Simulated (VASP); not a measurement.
# Zn5CdTe6 (P-4m2) in VASP: single point with PBE

Aim: the single point of Zn5CdTe6 with PBE.

Program: VASP 6.6.1. These are calculated values, not measurements. Logs are shortened: lines on timing, memory, paths and dates and some standing lists are left out, and cuts for length are marked.

### Step 1. The cell of the first run

Symmetry: P-4m2, No. 115, tetragonal system. The conventional cell has a = 4.415 Å, b = 4.415 Å, c = 18.809 Å, α = 90.00°, β = 90.00°, γ = 90.00°. Zn (site symmetry 2mm) has 4 Te at 2.68 Å within 3.5 Å. Zn (site symmetry 2mm) has 4 Te at 2.68 Å within 3.5 Å. Zn (site symmetry -4m2) has 4 Te at 2.68 Å within 3.5 Å. Cd (site symmetry -4m2) has 4 Te at 2.84 Å within 3.7 Å. Te (site symmetry 2mm) has 4 Zn at 2.68 Å within 3.5 Å. Te (site symmetry 2mm) has 4 Zn at 2.68 Å within 3.5 Å. Within 3.5 Å of Te (site symmetry 2mm) lie 2 Zn at 2.68 Å and 2 Cd at 2.84 Å.

### Step 2. Single point, PBE

INCAR

```
  PREC = Accurate
  ENCUT = 500
  EDIFF = 1E-6
  ISMEAR = 0
  SIGMA = 0.1
  LREAL = F
  LASPH = T
  NELM = 120
  ALGO = Normal
  ISIF = 2
  LWAVE = F
  LCHARG = F
  GGA = PE
  NBANDS = 66
  GGA_COMPAT = F
```

KPOINTS

```
regular mesh
0
Gamma
  4 4 1
```

POSCAR

```
Zn5CdTe6
1.0
    4.4148632000      0.0000000000      0.0000000000
    0.0000000000      4.4148632000      0.0000000000
    0.0000000000      0.0000000000     18.8093430000
Zn Cd Te
5 1 6
Direct
    0.5000000000      0.5000000000      0.1752640000
    0.0000000000      0.0000000000      0.3376370000
    0.5000000000      0.5000000000      0.5000000000
    0.0000000000      0.0000000000      0.6623630000
    0.5000000000      0.5000000000      0.8247360000
    0.0000000000      0.0000000000      0.0000000000
    0.5000000000      0.0000000000      0.2564800000
    0.0000000000      0.5000000000      0.4188180000
    0.5000000000      0.0000000000      0.5811820000
    0.0000000000      0.5000000000      0.7435200000
    0.5000000000      0.0000000000      0.9053910000
    0.0000000000      0.5000000000      0.0946090000
```

Potentials or basis: VASP PAW PBE potentials, release 64 (Zn, Cd, Te).

Started as:

```
$ cat potpaw_PBE.64/Zn/POTCAR potpaw_PBE.64/Cd/POTCAR potpaw_PBE.64/Te/POTCAR > POTCAR
$ mpirun -np 1 vasp_std > vasp.out
```

OUTCAR:

```text
PREC = Accurate
   ENCUT = 500
   EDIFF = 1E-6
   ISMEAR = 0
   LREAL = F
   LASPH = T
   NELM = 120
   ISIF = 2
   GGA = PE

 ion  position               nearest neighbor table
   1  0.500  0.500  0.175-  12 2.68  12 2.68   7 2.68   7 2.68
   2  0.000  0.000  0.338-   7 2.68   7 2.68   8 2.68   8 2.68
   3  0.500  0.500  0.500-   8 2.68   9 2.68   9 2.68   8 2.68
   4  0.000  0.000  0.662-  10 2.68  10 2.68   9 2.68   9 2.68
   5  0.500  0.500  0.825-  11 2.68  11 2.68  10 2.68  10 2.68
   6  0.000  0.000  0.000-  11 2.84  12 2.84  12 2.84  11 2.84
   7  0.500  0.000  0.256-   2 2.68   2 2.68   1 2.68   1 2.68
   8  0.000  0.500  0.419-   2 2.68   2 2.68   3 2.68   3 2.68
   9  0.500  0.000  0.581-   4 2.68   4 2.68   3 2.68   3 2.68
  10  0.000  0.500  0.744-   4 2.68   4 2.68   5 2.68   5 2.68
  11  0.500  0.000  0.905-   5 2.68   5 2.68   6 2.84   6 2.84
  12  0.000  0.500  0.095-   1 2.68   1 2.68   6 2.84   6 2.84

  LATTYP: Found a simple tetragonal cell.
 ALAT       =     4.4148632000
 C/A-ratio  =     4.2604588518

  Lattice vectors:

 A1 = (   4.4148632000,   0.0000000000,   0.0000000000)
 A2 = (   0.0000000000,   4.4148632000,   0.0000000000)
 A3 = (   0.0000000000,   0.0000000000,  18.8093430000)

Analysis of symmetry for initial positions (statically):
=====================================================================
 Subroutine PRICEL returns:
 Original cell was already a primitive cell.

 Routine SETGRP: Setting up the symmetry group for a
 simple tetragonal supercell.

 Subroutine GETGRP returns: Found  8 space group operations
 (whereof  8 operations were pure point group operations)
 out of a pool of 16 trial point group operations.

The static configuration has the point symmetry D_2d.

Analysis of symmetry for dynamics (positions and initial velocities):
=====================================================================
 Subroutine PRICEL returns:
 Original cell was already a primitive cell.

 Routine SETGRP: Setting up the symmetry group for a
 simple tetragonal supercell.

 Subroutine GETGRP returns: Found  8 space group operations
 (whereof  8 operations were pure point group operations)
 out of a pool of 16 trial point group operations.

The dynamic configuration has the point symmetry D_2d.

 Subroutine INISYM returns: Found  8 space group operations
 (whereof  8 operations are pure point group operations),
 and found     1 'primitive' translations

----------------------------------------------------------------------------------------

                                     Primitive cell

  volume of cell :     366.6132

  direct lattice vectors                    reciprocal lattice vectors
     4.414863200  0.000000000  0.000000000     0.226507585  0.000000000  0.000000000
     0.000000000  4.414863200  0.000000000     0.000000000  0.226507585  0.000000000
     0.000000000  0.000000000 18.809343000     0.000000000  0.000000000  0.053165068

  length of vectors
     4.414863200  4.414863200 18.809343000     0.226507585  0.226507585  0.053165068

  position of ions in fractional coordinates (direct lattice)
     0.500000000  0.500000000  0.175264000
     0.000000000  0.000000000  0.337637000
     0.500000000  0.500000000  0.500000000
     0.000000000  0.000000000  0.662363000
     0.500000000  0.500000000  0.824736000
     0.000000000  0.000000000  0.000000000
     0.500000000  0.000000000  0.256480000
     0.000000000  0.500000000  0.418818000
     0.500000000  0.000000000  0.581182000
     0.000000000  0.500000000  0.743520000
     0.500000000  0.000000000  0.905391000
     0.000000000  0.500000000  0.094609000

  ion indices of the primitive-cell ions
   primitive index   ion index
                 1           1
                 2           2
                 3           3
                 4           4
                 5           5
                 6           6
                 7           7
                 8           8
                 9           9
                10          10
                11          11
                12          12

----------------------------------------------------------------------------------------

 KPOINTS: regular mesh

Automatic generation of k-mesh.
 Grid dimensions read from file:
 generate k-points for:    4    4    1

 Generating k-lattice:

  Cartesian coordinates                     Fractional coordinates (reciprocal lattice)
     0.056626896  0.000000000  0.000000000     0.250000000  0.000000000  0.000000000
     0.000000000  0.056626896  0.000000000     0.000000000  0.250000000  0.000000000
     0.000000000  0.000000000  0.053165068     0.000000000  0.000000000  1.000000000

  Length of vectors
     0.056626896  0.056626896  0.053165068

  Shift w.r.t. Gamma in fractional coordinates (k-lattice)
     0.000000000  0.000000000  0.000000000

 Subroutine IBZKPT returns following result:
 ===========================================

 Found      6 irreducible k-points:

 Following reciprocal coordinates:
            Coordinates               Weight
  0.000000  0.000000  0.000000      1.000000
  0.250000  0.000000  0.000000      4.000000
  0.500000  0.000000  0.000000      2.000000
  0.250000  0.250000  0.000000      4.000000
  0.500000  0.250000  0.000000      4.000000
  0.500000  0.500000  0.000000      1.000000
   k-points           NKPTS =      6   k-points in BZ     NKDIM =      6   number of bands    NBANDS=     66
   number of dos      NEDOS =    301   number of ions     NIONS =     12
   total plane-waves  NPLWV = 143360
   dimension x,y,z NGX =    32 NGY =   32 NGZ =  140
   dimension x,y,z NGXF=    64 NGYF=   64 NGZF=  280
   ions per type =               5   1   6
   NGX,Y,Z   is equivalent  to a cutoff of  12.05, 12.05, 12.37 a.u.
   NGXF,Y,Z  is equivalent  to a cutoff of  24.10, 24.10, 24.75 a.u.
 SYSTEM =  unknown system
   PREC   = accura    normal or accurate (medium, high low for compatibility)
   ISTART =      0    job   : 0-new  1-cont  2-samecut
   ICHARG =      2    charge: 1-file 2-atom 10-const
   ISPIN  =      1    spin polarized calculation?
   LNONCOLLINEAR =      F non collinear calculations
   LSORBIT =      F    spin-orbit coupling
   LASPH  =      T    aspherical Exc in radial PAW
   ENCUT  =  500.0 eV  36.75 Ry    6.06 a.u.   8.05  8.05 34.29*2*pi/ulx,y,z
   NELM   =    120;   NELMIN=  2; NELMDL= -5     # of ELM steps
   EDIFF  = 0.1E-05   stopping-criterion for ELM
   LREAL  =      F    real-space projection
   EDIFFG = 0.1E-04   stopping-criterion for IOM
   NSW    =      0    number of steps for IOM
   IBRION =     -1    ionic relax: 0-MD 1-quasi-New 2-CG
   NFREE  =      0    steps in history (QN), initial steepest desc. (CG)
   ISIF   =      2    stress and relaxation
   ISYM   =      2    0-nonsym 1-usesym 2-fastsym
   POTIM  = 0.5000    time-step for ionic-motion
   TEBEG  =    0.0;   TEEND  =   0.0 temperature during run
   PSTRESS=    0.0 pullay stress
   NELECT =     108.0000    total number of electrons
   NUPDOWN=      -1.0000    fix difference up-down
   EMIN   =  10.00;   EMAX   =-10.00  energy-range for DOS
   EFERMI =   0.00;   METHOD = LEGACY
   ISMEAR =     0;   SIGMA  =   0.10  broadening in eV -4-tet -1-fermi 0-gaus
   EFERMI_NEDOS =   21; number of points for ismear=-14 and -15
   IALGO  =     38    algorithm
   IMIX   =      4    mixing-type and parameters
     AMIX     =   0.40;   BMIX     =  1.00
     AMIX_MAG =   1.60;   BMIX_MAG =  1.00
  volume/ion in A,a.u.               =      30.55       206.17
  Fermi-wavevector in a.u.,A,eV,Ry     =   1.089298  2.058475 16.144267  1.186570
  Thomas-Fermi vector in A             =   2.225498
   LORBIT       =      0    0 simple, 1 ext, 2 COOP (PROOUT), +10 PAW based schemes
   GGA     = PE    functional components
   LHFCALC =     F    Hartree Fock is set to
   AEXX    =    0.0000 exact exchange contribution
   IVDW    =     0    specifies the selected vdW correction
   LEPSILON=     F    determine dielectric tensor
   LRPA    =     F    only Hartree local field effects (RPA)
 non-spin polarized calculation
 Gauss-broadening in eV      SIGMA  =   0.10
  energy-cutoff  :      500.00
  volume of cell :      366.61
 maximum number of plane-waves:      9392
   NGX = 17   NGY = 17   NGZ = 69

 number of electron     107.9999867 magnetization

 Free energy of the ion-electron system (eV)
  ---------------------------------------------------
  ext. energy  EPLUGINS =         0.00000000
  ---------------------------------------------------
  free energy    TOTEN  =       -30.52046221 eV

  energy without entropy =      -30.52046221  energy(sigma->0) =      -30.52046221

 E-fermi :   3.1330     XC(G=0):  -8.6965

 val. band max:        2.6832573999   @ k =   0.0000   0.0000   0.0000
 cond. band min:       3.6109568562   @ k =   0.0000   0.0000   0.0000
 fundamental gap:      0.9276994563
 Fermi energy:         3.1330207128

 k-point     1 :       0.0000    0.0000    0.0000
  band No.  band energies     occupation
      1      -8.7855      2.00000
      2      -8.6044      2.00000
      3      -8.4782      2.00000
      4      -8.1062      2.00000
      5      -7.9987      2.00000
      6      -7.7721      2.00000
[... 58 lines left out ...]
     65       6.3904      0.00000
     66       7.1441      0.00000

 k-point     2 :       0.2500    0.0000    0.0000
  band No.  band energies     occupation
      1      -8.5471      2.00000
      2      -8.4047      2.00000
      3      -8.3060      2.00000
      4      -8.0343      2.00000
      5      -7.9497      2.00000
      6      -7.7955      2.00000
[... 58 lines left out ...]
     65       7.4784      0.00000
     66       7.5893      0.00000

 k-point     3 :       0.5000    0.0000    0.0000
  band No.  band energies     occupation
      1      -8.0920      2.00000
      2      -8.0576      2.00000
      3      -8.0566      2.00000
      4      -8.0455      2.00000
      5      -8.0451      2.00000
      6      -7.9832      2.00000
[... 58 lines left out ...]
     65       7.8167      0.00000
     66       7.8347      0.00000

 k-point     4 :       0.2500    0.2500    0.0000
  band No.  band energies     occupation
      1      -8.3316      2.00000
      2      -8.2223      2.00000
      3      -8.1501      2.00000
      4      -7.9521      2.00000
      5      -7.8847      2.00000
      6      -7.7739      2.00000
[... 58 lines left out ...]
     65       7.8371      0.00000
     66       8.0271      0.00000

 k-point     5 :       0.5000    0.2500    0.0000
  band No.  band energies     occupation
      1      -7.9662      2.00000
      2      -7.9211      2.00000
      3      -7.9200      2.00000
      4      -7.9126      2.00000
      5      -7.9122      2.00000
      6      -7.9056      2.00000
[... 58 lines left out ...]
     65       7.5215      0.00000
     66       7.5550      0.00000

 k-point     6 :       0.5000    0.5000    0.0000
  band No.  band energies     occupation
      1      -7.8305      2.00000
      2      -7.8305      2.00000
      3      -7.7701      2.00000
      4      -7.7701      2.00000
      5      -7.7669      2.00000
      6      -7.7669      2.00000
[... 58 lines left out ...]
     65       6.5187      0.00000
     66       6.5187      0.00000

------------------------ aborting loop because EDIFF is reached ----------------------------------------

  FORCE on cell =-STRESS in cart. coord.  units (eV):
  Direction    XX          YY          ZZ          XY          YZ          ZX
  --------------------------------------------------------------------------------------
  -------------------------------------------------------------------------------------
  Total        0.6089674      0.6089674     -0.1077910      0.0000000      0.0000000     -0.0000000
  in kB        2.6613165      2.6613165     -0.4710695      0.0000000      0.0000000     -0.0000000
  external PRESSURE =       1.6171878 kB  Pullay stress =       0.0000000 kB

 VOLUME and BASIS-vectors are now :
 -----------------------------------------------------------------------------
  energy-cutoff  :      500.00
  volume of cell :      366.61
      direct lattice vectors                 reciprocal lattice vectors
     4.414863200  0.000000000  0.000000000     0.226507585  0.000000000  0.000000000
     0.000000000  4.414863200  0.000000000     0.000000000  0.226507585  0.000000000
     0.000000000  0.000000000 18.809343000     0.000000000  0.000000000  0.053165068

 POSITION                                       TOTAL-FORCE (eV/Angst)
 -----------------------------------------------------------------------------------
      2.20743      2.20743      3.29660        -0.000000      0.000000     -0.003952
      0.00000      0.00000      6.35073        -0.000000      0.000000      0.000218
      2.20743      2.20743      9.40467        -0.000000     -0.000000     -0.000000
      0.00000      0.00000     12.45861        -0.000000      0.000000     -0.000218
      2.20743      2.20743     15.51274         0.000000      0.000000      0.003952
      0.00000      0.00000      0.00000        -0.000000      0.000000     -0.000000
      2.20743      0.00000      4.82422        -0.000000      0.000000      0.002507
      0.00000      2.20743      7.87769        -0.000000      0.000000      0.001883
      2.20743      0.00000     10.93165        -0.000000      0.000000     -0.001883
      0.00000      2.20743     13.98512        -0.000000      0.000000     -0.002507
      2.20743      0.00000     17.02981        -0.000000      0.000000     -0.012903
      0.00000      2.20743      1.77953        -0.000000      0.000000      0.012903
 -----------------------------------------------------------------------------------
    total drift:                                0.000000      0.000000      0.000000

  FREE ENERGIE OF THE ION-ELECTRON SYSTEM (eV)
  ---------------------------------------------------
  free  energy   TOTEN  =       -30.5204622111 eV

  energy  without entropy=      -30.5204622110  energy(sigma->0) =      -30.52046221
```

Wall time 5 min (1 thread of Intel Xeon (Emerald Rapids), shared host); peak memory 0.42 GiB.

What came out:

```
Free energy            : -30.5205 eV
Pressure               : 0.2 GPa
Largest force          : 0.013 eV/Å
Band gap on the k mesh : 0.93 eV
```

Forces on the atoms (eV/Å):
```
Zn   0.000  0.000 -0.004
Zn   0.000  0.000  0.000
Zn   0.000  0.000  0.000
Zn   0.000  0.000  0.000
Zn   0.000  0.000  0.004
Cd   0.000  0.000  0.000
Te   0.000  0.000  0.003
Te   0.000  0.000  0.002
Te   0.000  0.000 -0.002
Te   0.000  0.000 -0.003
Te   0.000  0.000 -0.013
Te   0.000  0.000  0.013
```

Stress tensor (GPa, compression positive):
```
 0.27  0.00  0.00
 0.00  0.27  0.00
 0.00  0.00 -0.05
```

Caveat: spin-orbit coupling is left out, which moves the levels of the heavy elements.
